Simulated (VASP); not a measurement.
Wanted: the native input for a VASP 6.6.1 run.

| Property | Result |
| --- | --- |
| Task | single point |
| Functional | PBEsol |
| Potentials or basis | VASP PAW PBE potentials, release 64 (Bi_d, Te, P) |
| Cutoff | 500 eV |
| k mesh | 4 × 4 × 4 |
| Occupations | fermi-dirac, width 0.03 eV |
| Spin | no spin polarisation |
| Dipole correction | no |
| Further INCAR settings | ALGO = Normal; EDIFF = 1e-06; NBANDS = 47 |

The structure of BiTeP3 lies in POSCAR:

```
BiTeP3
1.0
   -3.3133809345      3.3133809345      5.4505408679
    3.3133809345     -3.3133809345      5.4505408679
    3.3133809345      3.3133809345     -5.4505408679
Bi Te P
2 2 6
Direct
    0.7500000000      0.2500000000      0.5000000000
    0.2500000000      0.7500000000      0.5000000000
    0.0000000000      0.0000000000      0.0000000000
    0.5000000000      0.5000000000      0.0000000000
    0.8837796961      0.3837796961      0.2675593922
    0.3837796961      0.1162203039      0.5000000000
    0.6162203039      0.8837796961      0.5000000000
    0.1162203039      0.6162203039      0.7324406078
    0.7500000000      0.7500000000      0.0000000000
    0.2500000000      0.2500000000      0.0000000000
```

One way to write it, as run:

INCAR

```
ALGO = Normal
EDIFF = 1E-6
ENCUT = 500
GGA = PS
GGA_COMPAT = False
ISIF = 2
ISMEAR = -1
LASPH = True
LCHARG = True
LELF = True
LREAL = False
LVHAR = True
LWAVE = False
NBANDS = 47
NELM = 120
PREC = Accurate
SIGMA = 0.03
```

KPOINTS

```
k-points
0
Gamma
  4 4 4
```

Potentials or basis: VASP PAW PBE potentials, release 64 (Bi_d, Te, P).

Run with:

```bash
$ cat potpaw_PBE.64/Bi_d/POTCAR potpaw_PBE.64/Te/POTCAR potpaw_PBE.64/P/POTCAR > POTCAR
$ mpirun -np 1 vasp_std > vasp.out
```

Results of the run:

The pressure is 0.0 GPa. The largest force is 0.023 eV/Å and the band gap on the k mesh is zero (bands 36 and 37 overlap by 0.67 eV).

Caveat: the PAW data sets were made with another functional, which shifts forces and pressure a little; spin-orbit coupling is left out, which moves the levels of the heavy elements.

Run time: 4.3 min on 1 thread of Intel Xeon 8481C (shared host), peak memory 0.45 GiB.
